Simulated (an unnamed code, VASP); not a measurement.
# One calculation of CoSi, two programs

File INCAR:

```
SYSTEM = CoSi
PREC     = Accurate       ! precision mode
ENCUT    = 520            ! plane-wave cutoff, eV
EDIFF    = 1E-6           ! SCF threshold, eV
ISMEAR   = 0              ! smearing method
SIGMA    = 0.15           ! smearing width, eV
LREAL    = .FALSE.        ! projectors in reciprocal space
LASPH    = .TRUE.         ! aspherical terms in the spheres
NELM     = 60             ! most SCF steps
ALGO     = Fast           ! electronic algorithm
ISIF     = 2              ! what is computed and relaxed
LWAVE    = .FALSE.        ! write WAVECAR
LCHARG   = .TRUE.         ! write CHGCAR
GGA      = PS             ! functional
LELF     = .TRUE.         ! ELF
LVHAR    = .TRUE.       
NBANDS   = 36             ! bands
```

Contents of KPOINTS:

```
Automatic mesh
0
G
  10 10 10
  0 0 0
```

The input POSCAR:

```
CoSi
1.0
    4.3858255181      0.0000000000      0.0000000000
    0.0000000000      4.3858255181      0.0000000000
    0.0000000000      0.0000000000      4.3858255181
Co Si
4 4
Direct
    0.1522266787      0.1522266787      0.1522266787
    0.3567858157      0.8522710440      0.6394088866
    0.6394088866      0.3567858157      0.8522710440
    0.8522710440      0.6394088866      0.3567858157
    0.8455050448      0.8455050448      0.8455050448
    0.6579569974      0.1546588148      0.3404261675
    0.3404261675      0.6579569974      0.1546588148
    0.1546588148      0.3404261675      0.6579569974
```

Input for the unnamed code:

```yaml
crystal:
  lattice:
    - [4.3858255181, 0.0, 0.0]
    - [0.0, 4.3858255181, 0.0]
    - [0.0, 0.0, 4.3858255181]
  atoms:
    - { symbol: Co, position: [0.1522266787, 0.1522266787, 0.1522266787] }
    - { symbol: Co, position: [0.3567858157, 0.852271044, 0.6394088866] }
    - { symbol: Co, position: [0.6394088866, 0.3567858157, 0.852271044] }
    - { symbol: Co, position: [0.852271044, 0.6394088866, 0.3567858157] }
    - { symbol: Si, position: [0.8455050448, 0.8455050448, 0.8455050448] }
    - { symbol: Si, position: [0.6579569974, 0.1546588148, 0.3404261675] }
    - { symbol: Si, position: [0.3404261675, 0.6579569974, 0.1546588148] }
    - { symbol: Si, position: [0.1546588148, 0.3404261675, 0.6579569974] }
basis:
  ecutwfc: 420
kpoints:
  mp_grid: { grid: [10, 10, 10] }
hamiltonian:
  xc: pbesol
scf:
  occupations: { method: gaussian, width: 0.15 }
output:
  forces: true
  stress: true
  eigenvalues: true
```

Change from the starting cell: mode 10 (256.4 1/cm) frozen in, largest displacement +0.050 Å.

Alike in both runs: task single point; functional PBEsol; k mesh 10 × 10 × 10; occupations gaussian, width 0.15 eV; no spin polarisation.

```csv
,VASP,unnamed code
version,VASP 6.6.1,unnamed code
potentials or method,"VASP PAW PBE potentials, release 64 (Co, Si)","scalar-relativistic, plane waves, PAW"
plane-wave cutoff (eV),520,420
valence electrons in the cell,52,84
```

```csv
,VASP,unnamed code,unnamed code less VASP
gap on the k mesh at the Fermi level (eV),none,none,-
pressure (GPa),0.3,0.2,-0.09
"traceless stress, the component that is largest in VASP (GPa)",0.22,0.22,+0.002
rms of the force components (eV/Å),0.212,0.212,-0.0005
```

VASP's potentials were made for PBE, not for PBEsol. Atom by atom the forces differ by 0.004 eV/Å (rms over components). A gap of «none» marks a metal or a gap that the smearing closes. VASP's potentials hold 52 valence electrons a cell and the unnamed code's 84, so a difference there can come from the potentials and not from the codes.

Cost of the runs:

|  | unnamed code | VASP |
| --- | --- | --- |
| wall time | 37 s | not given |
| run on | 2 threads | 1 core |
| processor | Arm Neoverse V2 | virtual AMD Turin |
| launch command | `dft run input.yaml --threads 2 --pin off --max-ram 5120MiB --backend cpu --events-out ev --progress --plain --runs-dir out` | `mpirun -np 1 vasp_std > vasp.out` |

Each run was timed once on a host shared with other jobs, which can slow it. A run may also have computed things that aren't shown. The unnamed code was a development build. These times show the scale of the cost.
